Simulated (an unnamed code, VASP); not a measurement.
# Two plane-wave programs on W

The input INCAR:

```
SYSTEM = W
  PREC = Accurate
  ENCUT = 600
  EDIFF = 1E-6
  ISMEAR = -1
  SIGMA = 0.1
  LREAL = .False.
  LASPH = .True.
  NELM = 100
  ALGO = Normal
  ISIF = 3
  LWAVE = .False.
  LCHARG = .False.
  GGA = RP
  IBRION = 2
  NSW = 80
  EDIFFG = -0.01
```

KPOINTS

```
Automatic mesh
0
Gamma
  10 10 10
  0 0 0
```

The input POSCAR:

```
W
1.0
    0.0000000000      2.7760741367      2.7760741367
    2.7760741367      0.0000000000      2.7760741367
    2.7760741367      2.7760741367      0.0000000000
W
2
Direct
    0.1250000000      0.1250000000      0.1250000000
    0.8750000000      0.8750000000      0.8750000000
```

Input for the unnamed code:

```yaml
crystal:
  lattice:
    - [0.0, 2.7760741367, 2.7760741367]
    - [2.7760741367, 0.0, 2.7760741367]
    - [2.7760741367, 2.7760741367, 0.0]
  atoms:
    - { symbol: W, position: [0.125, 0.125, 0.125] }
    - { symbol: W, position: [0.875, 0.875, 0.875] }
hamiltonian:
  xc: rpbe
  pseudopotentials:
    kind: paw
    paw:
      W: "pseudopotentials/W.paw"
basis:
  ecutwfc: 420
  fft_grid_basis: typed
kpoints:
  mp_grid: { grid: [10, 10, 10], shift: [0, 0, 0] }
magnetization:
  spin_polarized: false
scf:
  occupations: { method: fermi_dirac, width: 0.1 }
relax:
  max_steps: 60
  f_tol: 0.01
  cell: {}
output:
  write_density: true
  write_potential: true
  elf: true
  volumetric_format: npy
```

Alike in both runs: task relaxation of cell and atoms; functional RPBE; k mesh 10 × 10 × 10; occupations fermi-dirac, width 0.1 eV; no spin polarisation.

|  | VASP | unnamed code |
| --- | --- | --- |
| version | VASP 6.6.1 | unnamed code |
| potentials or method | VASP PAW PBE potentials, release 64 (W_sv), cutoff 600 eV | plane waves (420 eV) with PAW, scalar-relativistic |
| valence electrons in the cell | 28 | 28 |

The unnamed code gave:

```
relaxed volume (Å³/atom)                                     : 25.25
relaxed cell length with the largest relative difference (Å) : 4.149
```

Problem. Which values does VASP return?

Solution. Relaxed volume (Å³/atom): 25.34; relaxed cell length with the largest relative difference (Å): 4.154.

VASP's potentials were made for PBE, not for RPBE.

Spin-orbit coupling is off throughout. Noted on VASP's run: the volume moved by over 15 %.

How long it took:

- unnamed code: 2.8 s of wall time on 2 threads of an Intel Xeon 6975P-C (Granite Rapids).

Each time is that of a single run on a shared host, so it is rough. The unnamed code's time covers its whole relaxation, of 5 steps. The unnamed code was a development build. These times show the scale of the cost.
